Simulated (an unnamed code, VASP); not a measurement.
Two plane-wave programs on Ir

```
Ir
1.0
     2.70527    0.00000    0.00000
    -1.35264    2.34283    0.00000
     0.00000    0.00000    4.38603
Ir
2
Direct
  0.33333 0.66667 0.25000
  0.66667 0.33333 0.75000
```

Alike in both runs: functional LDA; k mesh 18 × 18 × 10; occupations gaussian, width 0.1 eV; no spin polarisation.

The unnamed code relaxed the structure, and its values are those at the end. VASP's run is a single point on that final structure, the one shown.

|  | VASP | unnamed code |
| --- | --- | --- |
| version | VASP 6.6.1 | unnamed code |
| potentials or method | VASP PAW LDA potentials, release 64 (Ir) | scalar-relativistic, plane waves, PAW |
| plane-wave cutoff (eV) | 500 | 420 |
| valence electrons in the cell | 18 | 34 |

```tsv
	VASP	unnamed code	unnamed code less VASP
gap on the k mesh at the Fermi level (eV)	none	none	-
pressure (GPa)	2.5	0.0	-2.54
```

The unnamed code warns that its potentials were made for another functional, while VASP's fit it. LDA's correlation is that of Perdew and Zunger in VASP and of Perdew and Wang (1992) in the unnamed code. A gap of «none» marks a metal or a gap that the smearing closes. VASP's potentials hold 18 valence electrons a cell and the unnamed code's 34, so a difference there can come from the potentials and not from the codes.

Neither program's run includes spin-orbit coupling.

Run times:

|  | unnamed code | VASP |
| --- | --- | --- |
| wall time | 5.7 s | not given |
| run on | 2 threads | 1 core |
| processor | AMD EPYC 9R45 (Zen 5) | Intel Xeon 8481C |
| launch command | `dft run input.yaml --threads 2 --pin off --max-ram 5120MiB --backend cpu --events-out ev --progress --plain --runs-dir out` | `mpirun -np 1 vasp_std > vasp.out` |

Each time is that of a single run on a shared host, so it is rough. The unnamed code's time covers its whole relaxation, of 5 steps. The unnamed code was a development build.
